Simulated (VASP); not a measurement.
SnSe:

```
Sn Se
1.0
     0.00000    3.01000    3.01000
     3.01000    0.00000    3.01000
     3.01000    3.01000    0.00000
Sn Se
1 1
Cartesian
  0.0000 0.0000 0.0000
  3.0100 3.0100 3.0100
```

| Quantity | Value |
| --- | --- |
| Program | VASP 6.6.1 |
| Task | relaxation of cell and atoms |
| Functional | LDA |
| Potentials or basis | VASP PAW LDA potentials, release 64 (Sn_d, Se) |
| Cutoff | 500 eV |
| k mesh | 8 × 8 × 8 |
| Occupations | gaussian, width 0.02 eV |
| Spin | no spin polarisation |

At the start: pressure -3.3 GPa; volume 27.27 Å³/atom.

How do energy, volume and symmetry change on relaxing?

Over 3 steps the energy falls by 17.8 meV/atom and the volume is 25.63 Å³/atom (-6.0 %); space group Fm-3m (No. 225, to 0.1 Å) before and after.

The path:
```csv
step,energy change (eV),largest force (eV/Å),pressure (GPa),volume (Å³)
1,0.0000,0.0000,-3.29,54.54
2,-0.0317,0.0000,1.27,50.24
3,-0.0356,0.0000,0.00,51.25
```

Final structure:
```
Sn Se
1.0
     0.00000    2.94822    2.94822
     2.94822    0.00000    2.94822
     2.94822    2.94822    0.00000
Sn Se
1 1
Direct
  0.00000 0.00000 0.00000
  0.50000 0.50000 0.50000
```

Time and hardware: the LDA cell relaxation behind this (2 atoms in its input) took 40 s (wall time) on one MPI rank of Intel Xeon 8481C. Command: `mpirun -np 1 vasp_std > vasp.out`. The host was shared, so the time is rough.
